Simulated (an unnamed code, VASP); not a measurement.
TaSe2: VASP beside the unnamed code

```xyz
3
Lattice="3.4712 0.0000 0.0000 -1.7356 3.0061 0.0000 0.0000 0.0000 19.3521" Properties=species:S:1:pos:R:3 pbc="T T T"
Se    0.0000    2.0041    8.0000
Se    0.0000    2.0041   11.3521
Ta    1.7356    1.0020    9.6760
```

Alike in both runs: task single point; functional PBE; k mesh 12 × 12 × 1; occupations gaussian, width 0.05 eV; no spin polarisation.

```csv
,VASP,unnamed code
version,VASP 6.6.1,unnamed code
potentials or method,"VASP PAW PBE potentials, release 64 (Se, Ta_pv), cutoff 400 eV","plane-wave PAW, scalar-relativistic"
valence electrons in the cell,23,45
```

|  | VASP | unnamed code | unnamed code less VASP |
| --- | --- | --- | --- |
| rms of the force components (eV/Å) | 0.014 | 0.001 | -0.0130 |

VASP's potentials hold 23 valence electrons a cell and the unnamed code's 45, so a difference there can come from the potentials and not from the codes.

Neither program's run includes spin-orbit coupling.

How long it took:

- unnamed code: 3.8 s of wall time on 8 threads of an Intel Xeon at 2.7 GHz, started by `dft run input.yaml --threads 8 --pin off --max-ram 14336MiB --backend cpu --events-out ev --progress --plain --runs-dir out`.

Each time is that of a single run on a host shared with other jobs, which can slow it. A run may also have computed things that aren't shown. The unnamed code was a development build.
